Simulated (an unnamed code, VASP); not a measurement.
This is a calculation of TaVN2 for VASP 6.6.1.

File INCAR:

```
SYSTEM = TaVN2
  PREC = Accurate
  ENCUT = 600
  EDIFF = 1E-6
  ISMEAR = -1
  SIGMA = 0.05
  LREAL = .False.
  LASPH = .True.
  NELM = 150
  ALGO = Normal
  ISIF = 3
  LWAVE = .False.
  LCHARG = .False.
  ISPIN = 2
  MAGMOM = 0 2 0 0
  LORBIT = 11
  LMAXMIX = 4
  GGA = PE
  IBRION = 2
  NSW = 60
  EDIFFG = -0.01
```

File KPOINTS:

```
Automatic mesh
0
Gamma
  9 9 6
  0 0 0
```

POSCAR

```
TaVN2
1.0
    3.0498670000      0.0000000000      0.0000000000
    0.0000000000      3.0498670000      0.0000000000
    0.0000000000      0.0000000000      4.2960620000
Ta V N
1 1 2
Direct
    0.0000000000      0.0000000000      0.0000000000
    0.5000000000      0.5000000000      0.5000000000
    0.5000000000      0.5000000000      0.0000000000
    0.0000000000      0.0000000000      0.5000000000
```

Potentials or basis: VASP PAW PBE potentials, release 64 (Ta_pv, V_sv, N).

Run with:

```bash
$ cat potpaw_PBE.64/Ta_pv/POTCAR potpaw_PBE.64/V_sv/POTCAR potpaw_PBE.64/N/POTCAR > POTCAR
$ mpirun -np 1 vasp_std > vasp.out
```

**Question.** Translate it to the unnamed code. Potentials there: unnamed-code PAW.

**Answer.** As run (the cutoff follows the program's own potentials):

File input.yaml:

```yaml
crystal:
  lattice:
    - [3.049867, 0.0, 0.0]
    - [0.0, 3.049867, 0.0]
    - [0.0, 0.0, 4.296062]
  atoms:
    - { symbol: Ta, position: [0.0, 0.0, 0.0] }
    - { symbol: V, position: [0.5, 0.5, 0.5], spin: 2.0 }
    - { symbol: "N", position: [0.5, 0.5, 0.0] }
    - { symbol: "N", position: [0.0, 0.0, 0.5] }
hamiltonian:
  xc: pbe
  pseudopotentials: { kind: paw }
magnetization:
  spin_polarized: true
kpoints:
  mp_grid: { grid: [9, 9, 6] }
scf:
  occupations: { method: fermi_dirac, width: 0.05 }
output:
  forces: true
  stress: true
  eigenvalues: true
relax:
  f_tol: 0.01
  max_steps: 40
  cell: { stress_tol: 0.05 }
```

Potentials or basis: unnamed-code PAW.

Command:

```bash
$ dft run input.yaml --threads 2 --pin off --max-ram 5632MiB --backend cpu --events-out ev --progress --plain --runs-dir out
```

Both were run:

|  | VASP | unnamed code | unnamed code less VASP |
| --- | --- | --- | --- |
| gap on the k mesh at the Fermi level, each at its own relaxed structure (eV) | none | none | - |
| net moment per atom (μB) | 0.29 | 0.28 | -0.003 |
| size of the moment on the site where the two differ most (μB) | 1.09 | 0.92 | -0.163 |
| relaxed volume (Å³/atom) | 9.98 | 9.96 | -0.020 |
| relaxed length of the cell vector where the two differ most in proportion (Å) | 4.294 | 4.291 | -0.0034 |

Site moments also hang on the region over which each program counts them. A gap of «none» marks a metal or a gap that the smearing closes. VASP's potentials hold 34 valence electrons a cell and the unnamed code's 36, so a difference there can come from the potentials and not from the codes.

Spin-orbit coupling is off throughout. Noted on the unnamed code's run: the plane-wave basis is chosen anew once the cell has moved, so the energies of steps on either side of that aren't comparable.

How long it took:

|  | VASP | unnamed code |
| --- | --- | --- |
| wall time | not given | 105 s |
| run on | 1 core | 2 threads |
| processor | Intel Xeon 8259CL | Intel Xeon at 2.5 GHz (Skylake/Cascade Lake) |
| launch command | `mpirun -np 1 vasp_std > vasp.out` | `dft run input.yaml --threads 2 --pin off --max-ram 5632MiB --backend cpu --events-out ev --progress --plain --runs-dir out` |

Each run was timed once on a shared host, so it is rough. The unnamed code's time covers its whole relaxation, of 4 steps. The unnamed code was a development build. These times show the scale of the cost.
